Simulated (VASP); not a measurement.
# Be2Ge (Fm-3m) in VASP: single point with PBE

Aim: the single point of Be2Ge with PBE.

All numbers are computed with VASP 6.6.1; they aren't measurements. Logs are shortened: lines on timing, memory, paths and dates and some standing lists are left out, and cuts for length are marked.

## (1) The cell of the first run

It takes space group Fm-3m (No. 225, cubic). Conventional cell: a = 5.269 Å, b = 5.269 Å, c = 5.269 Å, α = 90.00°, β = 90.00°, γ = 90.00°. Ge (site symmetry m-3m) has 8 Be at 2.28 Å within 3.0 Å. Within 3.0 Å of Be (site symmetry -43m) lie 4 Ge at 2.28 Å and 6 Be at 2.63 Å.

## (2) Single point, PBE (12.19 Å³/atom)

INCAR

```
PREC     = Accurate       # precision mode
ENCUT    = 600            # plane-wave cutoff, eV
EDIFF    = 1E-6           # SCF threshold, eV
ISMEAR   = -1             # smearing method
SIGMA    = 0.15           # smearing width, eV
LREAL    = F              # projectors in reciprocal space
LASPH    = T              # aspherical terms in the spheres
NELM     = 120            # most SCF steps
ALGO     = Normal         # electronic algorithm
ISIF     = 2              # what is computed and relaxed
LWAVE    = F              # write WAVECAR
LCHARG   = T              # write CHGCAR
GGA      = PE             # functional
LELF     = T              # ELF
LVHAR    = T            
NBANDS   = 16             # bands
GGA_COMPAT= F
```

KPOINTS

```
Automatic mesh
0
Gamma
  14 14 14
```

POSCAR

```
Be2Ge
1.0
    0.0000000000      2.6345000000      2.6345000000
    2.6345000000      0.0000000000      2.6345000000
    2.6345000000      2.6345000000      0.0000000000
Ge Be
1 2
Direct
    0.0000000000      0.0000000000      0.0000000000
    0.2500000000      0.2500000000      0.2500000000
    0.7500000000      0.7500000000      0.7500000000
```

Potentials or basis: VASP PAW PBE potentials, release 64 (Ge_d, Be).

On the command line:

```
cat potpaw_PBE.64/Ge_d/POTCAR potpaw_PBE.64/Be/POTCAR > POTCAR
mpirun -np 1 vasp_std > vasp.out
```

OUTCAR:

```text
PREC = Accurate
   ENCUT = 600
   EDIFF = 1E-6
   ISMEAR = -1
   LREAL = F
   LASPH = T
   NELM = 120
   ISIF = 2
   GGA = PE

 ion  position               nearest neighbor table
   1  0.000  0.000  0.000-   3 2.28   3 2.28   3 2.28   2 2.28   3 2.28   2 2.28   2 2.28   2 2.28

   2  0.250  0.250  0.250-   1 2.28   1 2.28   1 2.28   1 2.28
   3  0.750  0.750  0.750-   1 2.28   1 2.28   1 2.28   1 2.28

  LATTYP: Found a face centered cubic cell.
 ALAT       =     5.2690000000

  Lattice vectors:

 A1 = (   0.0000000000,   2.6345000000,   2.6345000000)
 A2 = (   2.6345000000,   0.0000000000,   2.6345000000)
 A3 = (   2.6345000000,   2.6345000000,   0.0000000000)

Analysis of symmetry for initial positions (statically):
=====================================================================
 Subroutine PRICEL returns:
 Original cell was already a primitive cell.

 Routine SETGRP: Setting up the symmetry group for a
 face centered cubic supercell.

 Subroutine GETGRP returns: Found 48 space group operations
 (whereof 48 operations were pure point group operations)
 out of a pool of 48 trial point group operations.

The static configuration has the point symmetry O_h .

Analysis of symmetry for dynamics (positions and initial velocities):
=====================================================================
 Subroutine PRICEL returns:
 Original cell was already a primitive cell.

 Routine SETGRP: Setting up the symmetry group for a
 face centered cubic supercell.

 Subroutine GETGRP returns: Found 48 space group operations
 (whereof 48 operations were pure point group operations)
 out of a pool of 48 trial point group operations.

The dynamic configuration has the point symmetry O_h .

 Subroutine INISYM returns: Found 48 space group operations
 (whereof 48 operations are pure point group operations),
 and found     1 'primitive' translations

----------------------------------------------------------------------------------------

                                     Primitive cell

  volume of cell :      36.5700

  direct lattice vectors                    reciprocal lattice vectors
     0.000000000  2.634500000  2.634500000    -0.189789334  0.189789334  0.189789334
     2.634500000  0.000000000  2.634500000     0.189789334 -0.189789334  0.189789334
     2.634500000  2.634500000  0.000000000     0.189789334  0.189789334 -0.189789334

  length of vectors
     3.725745630  3.725745630  3.725745630     0.328724769  0.328724769  0.328724769

  position of ions in fractional coordinates (direct lattice)
     0.000000000  0.000000000  0.000000000
     0.250000000  0.250000000  0.250000000
     0.750000000  0.750000000  0.750000000

  ion indices of the primitive-cell ions
   primitive index   ion index
                 1           1
                 2           2
                 3           3

----------------------------------------------------------------------------------------

 KPOINTS: Automatic mesh

Automatic generation of k-mesh.
 Grid dimensions read from file:
 generate k-points for:   14   14   14

 Generating k-lattice:

  Cartesian coordinates                     Fractional coordinates (reciprocal lattice)
    -0.013556381  0.013556381  0.013556381     0.071428571  0.000000000  0.000000000
     0.013556381 -0.013556381  0.013556381     0.000000000  0.071428571  0.000000000
     0.013556381  0.013556381 -0.013556381     0.000000000  0.000000000  0.071428571

  Length of vectors
     0.023480341  0.023480341  0.023480341

  Shift w.r.t. Gamma in fractional coordinates (k-lattice)
     0.000000000  0.000000000  0.000000000

 Subroutine IBZKPT returns following result:
 ===========================================

 Found    104 irreducible k-points:

 Following reciprocal coordinates:
            Coordinates               Weight
  0.000000  0.000000  0.000000      1.000000
  0.071429  0.000000  0.000000      8.000000
  0.142857  0.000000  0.000000      8.000000
  0.214286  0.000000  0.000000      8.000000
  0.285714  0.000000  0.000000      8.000000
  0.357143  0.000000  0.000000      8.000000
[... 16 lines left out ...]
  0.214286  0.142857  0.000000     24.000000
  0.285714  0.142857  0.000000     24.000000
 [... further k-points ...]
   k-points           NKPTS =    104   k-points in BZ     NKDIM =    104   number of bands    NBANDS=     16
   number of dos      NEDOS =    301   number of ions     NIONS =      3
   total plane-waves  NPLWV =  27000
   dimension x,y,z NGX =    30 NGY =   30 NGZ =   30
   dimension x,y,z NGXF=    60 NGYF=   60 NGZF=   60
   ions per type =               1   2
   NGX,Y,Z   is equivalent  to a cutoff of  13.39, 13.39, 13.39 a.u.
   NGXF,Y,Z  is equivalent  to a cutoff of  26.77, 26.77, 26.77 a.u.
 SYSTEM =  unknown system
   PREC   = accura    normal or accurate (medium, high low for compatibility)
   ISTART =      0    job   : 0-new  1-cont  2-samecut
   ICHARG =      2    charge: 1-file 2-atom 10-const
   ISPIN  =      1    spin polarized calculation?
   LNONCOLLINEAR =      F non collinear calculations
   LSORBIT =      F    spin-orbit coupling
   LASPH  =      T    aspherical Exc in radial PAW
   ENCUT  =  600.0 eV  44.10 Ry    6.64 a.u.   7.44  7.44  7.44*2*pi/ulx,y,z
   NELM   =    120;   NELMIN=  2; NELMDL= -5     # of ELM steps
   EDIFF  = 0.1E-05   stopping-criterion for ELM
   LREAL  =      F    real-space projection
   EDIFFG = 0.1E-04   stopping-criterion for IOM
   NSW    =      0    number of steps for IOM
   IBRION =     -1    ionic relax: 0-MD 1-quasi-New 2-CG
   NFREE  =      0    steps in history (QN), initial steepest desc. (CG)
   ISIF   =      2    stress and relaxation
   ISYM   =      2    0-nonsym 1-usesym 2-fastsym
   POTIM  = 0.5000    time-step for ionic-motion
   TEBEG  =    0.0;   TEEND  =   0.0 temperature during run
   PSTRESS=    0.0 pullay stress
   NELECT =      18.0000    total number of electrons
   NUPDOWN=      -1.0000    fix difference up-down
   EMIN   =  10.00;   EMAX   =-10.00  energy-range for DOS
   EFERMI =   0.00;   METHOD = LEGACY
   ISMEAR =    -1;   SIGMA  =   0.15  broadening in eV -4-tet -1-fermi 0-gaus
   EFERMI_NEDOS =   21; number of points for ismear=-14 and -15
   IALGO  =     38    algorithm
   IMIX   =      4    mixing-type and parameters
     AMIX     =   0.40;   BMIX     =  1.00
     AMIX_MAG =   1.60;   BMIX_MAG =  1.00
  volume/ion in A,a.u.               =      12.19        82.26
  Fermi-wavevector in a.u.,A,eV,Ry     =   1.292580  2.442622 22.732115  1.670763
  Thomas-Fermi vector in A             =   2.424279
   LORBIT       =      0    0 simple, 1 ext, 2 COOP (PROOUT), +10 PAW based schemes
   GGA     = PE    functional components
   LHFCALC =     F    Hartree Fock is set to
   AEXX    =    0.0000 exact exchange contribution
   IVDW    =     0    specifies the selected vdW correction
   LEPSILON=     F    determine dielectric tensor
   LRPA    =     F    only Hartree local field effects (RPA)
 non-spin polarized calculation
  energy-cutoff  :      600.00
  volume of cell :       36.57
 maximum number of plane-waves:      1243
 NGX is ok and might be reduce to    30

 number of electron      17.9999996 magnetization

 Free energy of the ion-electron system (eV)
  ---------------------------------------------------
  ext. energy  EPLUGINS =         0.00000000
  ---------------------------------------------------
  free energy    TOTEN  =       -11.26235343 eV

  energy without entropy =      -11.24140590  energy(sigma->0) =      -11.25187967

 E-fermi :   7.0279     XC(G=0): -10.5890

 val. band max:        6.9430294845   @ k =  -0.1429   0.0714   0.0000
 cond. band min:       7.0316779911   @ k =   0.0714   0.0000   0.0000
 fundamental gap:      0.0886485066
 Fermi energy:         7.0279230503

 k-point     1 :       0.0000    0.0000    0.0000
  band No.  band energies     occupation
      1     -17.8599      2.00000
      2     -17.8599      2.00000
      3     -17.8599      2.00000
      4     -17.8056      2.00000
      5     -17.8056      2.00000
      6      -6.1117      2.00000
[... 8 lines left out ...]
     15      13.9130      0.00000
     16      13.9130      0.00000

 k-point     2 :       0.0714    0.0000    0.0000
  band No.  band energies     occupation
      1     -17.8595      2.00000
      2     -17.8592      2.00000
      3     -17.8592      2.00000
      4     -17.8056      2.00000
      5     -17.8056      2.00000
      6      -6.0450      2.00000
[... 8 lines left out ...]
     15      13.5878      0.00000
     16      13.8934      0.00000

 k-point     3 :       0.1429    0.0000    0.0000
  band No.  band energies     occupation
      1     -17.8584      2.00000
      2     -17.8575      2.00000
      3     -17.8575      2.00000
      4     -17.8056      2.00000
      5     -17.8056      2.00000
      6      -5.8461      2.00000
[... 8 lines left out ...]
     15      13.1703      0.00000
     16      14.0306      0.00000

 k-point     4 :       0.2143    0.0000    0.0000
  band No.  band energies     occupation
      1     -17.8568      2.00000
      2     -17.8552      2.00000
      3     -17.8552      2.00000
      4     -17.8054      2.00000
      5     -17.8054      2.00000
      6      -5.5200      2.00000
[... 8 lines left out ...]
     15      13.2330      0.00000
     16      14.4208      0.00000

 k-point     5 :       0.2857    0.0000    0.0000
  band No.  band energies     occupation
      1     -17.8551      2.00000
      2     -17.8528      2.00000
      3     -17.8528      2.00000
      4     -17.8050      2.00000
      5     -17.8050      2.00000
      6      -5.0787      2.00000
[... 8 lines left out ...]
     15      13.9153      0.00000
     16      15.0530      0.00000

 k-point     6 :       0.3571    0.0000    0.0000
  band No.  band energies     occupation
      1     -17.8536      2.00000
      2     -17.8509      2.00000
      3     -17.8509      2.00000
      4     -17.8045      2.00000
      5     -17.8045      2.00000
      6      -4.5540      2.00000
[... 8 lines left out ...]
     15      15.0251      0.00000
     16      15.8603      0.00000
[... 267 lines left out ...]
 k-point    21 :      -0.0714    0.0714    0.0000
  band No.  band energies     occupation
      1     -17.8591      2.00000
      2     -17.8585      2.00000
      3     -17.8577      2.00000
      4     -17.8060      2.00000
      5     -17.8052      2.00000
      6      -5.9342      2.00000
[... 8 lines left out ...]
     15      13.9626      0.00000
     16      14.1583      0.00000

 k-point    22 :       0.1429    0.1429    0.0000
  band No.  band energies     occupation
      1     -17.8605      2.00000
      2     -17.8554      2.00000
      3     -17.8554      2.00000
      4     -17.8073      2.00000
      5     -17.8041      2.00000
      6      -5.7575      2.00000
[... 8 lines left out ...]
     15      14.4124      0.00000
     16      14.7488      0.00000

 k-point    23 :       0.2143    0.1429    0.0000
  band No.  band energies     occupation
      1     -17.8602      2.00000
      2     -17.8531      2.00000
      3     -17.8530      2.00000
      4     -17.8080      2.00000
      5     -17.8034      2.00000
      6      -5.5173      2.00000
[... 8 lines left out ...]
     15      14.9605      0.00000
     16      14.9849      0.00000

 k-point    24 :       0.2857    0.1429    0.0000
  band No.  band energies     occupation
      1     -17.8590      2.00000
      2     -17.8508      2.00000
      3     -17.8505      2.00000
      4     -17.8084      2.00000
      5     -17.8028      2.00000
      6      -5.1545      2.00000
[... 8 lines left out ...]
     15      15.3594      0.00000
     16      15.6817      0.00000

 [... further k-points ...]

------------------------ aborting loop because EDIFF is reached ----------------------------------------

  FORCE on cell =-STRESS in cart. coord.  units (eV):
  Direction    XX          YY          ZZ          XY          YZ          ZX
  --------------------------------------------------------------------------------------
  -------------------------------------------------------------------------------------
  Total        1.4069196      1.4069196      1.4069196     -0.0000000     -0.0000000     -0.0000000
  in kB       61.6389550     61.6389550     61.6389550     -0.0000000     -0.0000000     -0.0000000
  external PRESSURE =      61.6389550 kB  Pullay stress =       0.0000000 kB

 VOLUME and BASIS-vectors are now :
 -----------------------------------------------------------------------------
  energy-cutoff  :      600.00
  volume of cell :       36.57
      direct lattice vectors                 reciprocal lattice vectors
     0.000000000  2.634500000  2.634500000    -0.189789334  0.189789334  0.189789334
     2.634500000  0.000000000  2.634500000     0.189789334 -0.189789334  0.189789334
     2.634500000  2.634500000  0.000000000     0.189789334  0.189789334 -0.189789334

 POSITION                                       TOTAL-FORCE (eV/Angst)
 -----------------------------------------------------------------------------------
      0.00000      0.00000      0.00000         0.000000     -0.000000      0.000000
      1.31725      1.31725      1.31725         0.000000      0.000000      0.000000
      3.95175      3.95175      3.95175        -0.000000     -0.000000     -0.000000
 -----------------------------------------------------------------------------------
    total drift:                                0.000000     -0.000000     -0.000000

  FREE ENERGIE OF THE ION-ELECTRON SYSTEM (eV)
  ---------------------------------------------------
  free  energy   TOTEN  =       -11.2623534295 eV

  energy  without entropy=      -11.2414059034  energy(sigma->0) =      -11.25187967
```

Wall time 68 s (1 thread of Intel Xeon 8481C, shared host); peak memory 0.22 GiB.

Results:

- Free energy: -11.2624 eV
- Pressure: 6.2 GPa
- Band gap on the k mesh: zero (bands 9 and 10 overlap by 0.56 eV)

Caveat: the cell stands under pressure.

The gap in the log of VASP goes by the Fermi energy; the results here count the filled bands.